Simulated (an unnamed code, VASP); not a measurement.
## In4Bi3P: VASP beside the unnamed code

File POSCAR:

```
In4Bi3P
1.0
   -3.3022777196      3.3022777196      6.5838254750
    3.3022777196     -3.3022777196      6.5838254750
    3.3022777196      3.3022777196     -6.5838254750
P In Bi
1 4 3
Direct
    0.0000000000      0.0000000000      0.0000000000
    0.6554821475      0.6554821475      0.5447588137
    0.8892766662      0.3445178525      0.0000000000
    0.1107233338      0.1107233338      0.4552411863
    0.3445178525      0.8892766662      0.0000000000
    0.2500000000      0.7500000000      0.5000000000
    0.5000000000      0.5000000000      0.0000000000
    0.7500000000      0.2500000000      0.5000000000
```

INCAR.step1

```
PREC = Accurate ; ENCUT = 550
ISMEAR = -1 ; SIGMA = 0.02
LREAL = False ; LASPH = True
NELM = 120 ; NBANDS = 61
GGA = PE ; ALGO = Normal
EDIFF = 1E-5 ; LWAVE = True
LCHARG = False ; GGA_COMPAT = False
```

File INCAR.step2:

```
PREC = Accurate ; ENCUT = 550
EDIFF = 1E-6 ; ISMEAR = -1
SIGMA = 0.02 ; LREAL = False
LASPH = True ; NELM = 120
ALGO = Normal ; ISIF = 2
LWAVE = False ; LCHARG = False
METAGGA = R2SCAN ; LMIXTAU = True
NBANDS = 61 ; ISTART = 1
GGA_COMPAT = False
```

KPOINTS

```
regular mesh
0
Gamma
  4 4 4
```

Input for the unnamed code:

```yaml
crystal:
  lattice:
    - [-3.3022777196, 3.3022777196, 6.583825475]
    - [3.3022777196, -3.3022777196, 6.583825475]
    - [3.3022777196, 3.3022777196, -6.583825475]
  atoms:
    - { symbol: P, position: [0.0, 0.0, 0.0] }
    - { symbol: In, position: [0.6554821475, 0.6554821475, 0.5447588137] }
    - { symbol: Bi, position: [0.25, 0.75, 0.5] }
    - { symbol: In, position: [0.8892766662, 0.3445178525, 0.0] }
    - { symbol: Bi, position: [0.5, 0.5, 0.0] }
    - { symbol: In, position: [0.1107233338, 0.1107233338, 0.4552411863] }
    - { symbol: Bi, position: [0.75, 0.25, 0.5] }
    - { symbol: In, position: [0.3445178525, 0.8892766662, 0.0] }
kpoints:
  mp_grid: { grid: [4, 4, 4] }
hamiltonian:
  xc: r2scan
scf:
  occupations: { method: fermi_dirac, width: 0.02 }
  n_extra_bands: 6
output:
  forces: true
  stress: true
  eigenvalues: true
```

Alike in both runs: task single point; functional r2SCAN; k mesh 4 × 4 × 4; occupations fermi-dirac, width 0.02 eV; no spin polarisation.

```csv
,VASP,unnamed code
version,VASP 6.6.1,unnamed code
potentials or method,"VASP PAW PBE potentials, release 64 (P, In_d, Bi_d)","plane waves, PAW"
plane-wave cutoff (eV),550,500
valence electrons in the cell,102,102
```

VASP gave:

* pressure (GPa): -1.2
* rms of the force components (eV/Å): 0.003

Question: Which values does the unnamed code return?

Answer: Pressure (GPa): -1.1; rms of the force components (eV/Å): 0.002.

VASP's potentials were made for PBE, not for r2SCAN.

Neither program's run includes spin-orbit coupling.

How long it took:

|  | VASP | unnamed code |
| --- | --- | --- |
| wall time | not given | 23 s |
| run on | 1 core | 2 threads |
| processor | Intel Xeon 6975P-C (Granite Rapids) | Arm Neoverse V1 |
| launch command | `mpirun -np 1 vasp_std > vasp.out` | `dft run input.yaml --threads 2 --pin off --max-ram 3686MiB --backend cpu --events-out ev --progress --plain --runs-dir out` |

Each run was timed once on a host shared with other jobs, which can slow it. A run may also have computed things that aren't shown. The unnamed code was a development build.
